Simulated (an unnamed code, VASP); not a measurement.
## Two plane-wave programs on CsRb

INCAR

```
SYSTEM = CsRb
PREC = Accurate
ENCUT = 520
EDIFF = 1E-6
ISMEAR = 0
SIGMA = 0.15
LREAL = .False.
LASPH = .True.
NELM = 80
ALGO = Fast
ISIF = 2
LWAVE = .False.
LCHARG = .False.
NBANDS = 16
```

KPOINTS

```
regular mesh
0
Gamma
  10 10 6
  0 0 0
```

The input POSCAR:

```
CsRb
1.0
    3.1289996934     -4.3807472089      0.0000000000
    3.1289996934      4.3807472089      0.0000000000
    0.0000000000      0.0000000000      8.3899400200
Cs Rb
1 1
Direct
    0.0000000000      0.0000000000      0.0000000000
    0.5000000000      0.5000000000      0.5000000000
```

Input for the unnamed code:

```yaml
crystal:
  lattice:
    - [3.1289996934, -4.3807472089, 0.0]
    - [3.1289996934, 4.3807472089, 0.0]
    - [0.0, 0.0, 8.38994002]
  atoms:
    - { symbol: Cs, position: [0.0, 0.0, 0.0] }
    - { symbol: Rb, position: [0.5, 0.5, 0.5] }
basis:
  ecutwfc: 420
kpoints:
  mp_grid: { grid: [10, 10, 6] }
hamiltonian:
  xc: lda
scf:
  occupations: { method: gaussian, width: 0.15 }
output:
  forces: true
  stress: true
  eigenvalues: true
```

Change from the starting cell: strain +0.030 along x and y, +0.000 along z, atoms carried along.

Alike in both runs: task single point; functional LDA; k mesh 10 × 10 × 6; occupations gaussian, width 0.15 eV; no spin polarisation.

|  | VASP | unnamed code |
| --- | --- | --- |
| version | VASP 6.6.1 | unnamed code |
| potentials or method | VASP PAW LDA potentials, release 64 (Cs_sv, Rb_sv) | scalar-relativistic, plane waves, PAW |
| plane-wave cutoff (eV) | 520 | 420 |
| valence electrons in the cell | 18 | 18 |

```tsv
	VASP	unnamed code	unnamed code less VASP
gap on the k mesh at the Fermi level (eV)	none	none	-
pressure (GPa)	-0.5	-0.5	0.00
```

LDA's correlation is that of Perdew and Zunger in VASP and of Perdew and Wang (1992) in the unnamed code. A gap of «none» marks a metal or a gap that the smearing closes.

Spin-orbit coupling is off throughout.

How long it took:

|  | unnamed code | VASP |
| --- | --- | --- |
| wall time | 11 s | not given |
| run on | 1 thread | 1 core |
| processor | not recorded | Intel Xeon 6975P-C (Granite Rapids) |
| launch command | `dft run input.yaml --threads 1 --pin off --max-ram 1228MiB --backend cpu --events-out ev --progress --plain --runs-dir out` | `mpirun -np 1 vasp_std > vasp.out` |

Each time is that of a single run on a host shared with other jobs, which can slow it. A run may also have computed things that aren't shown. The unnamed code was a development build. These times show the scale of the cost.
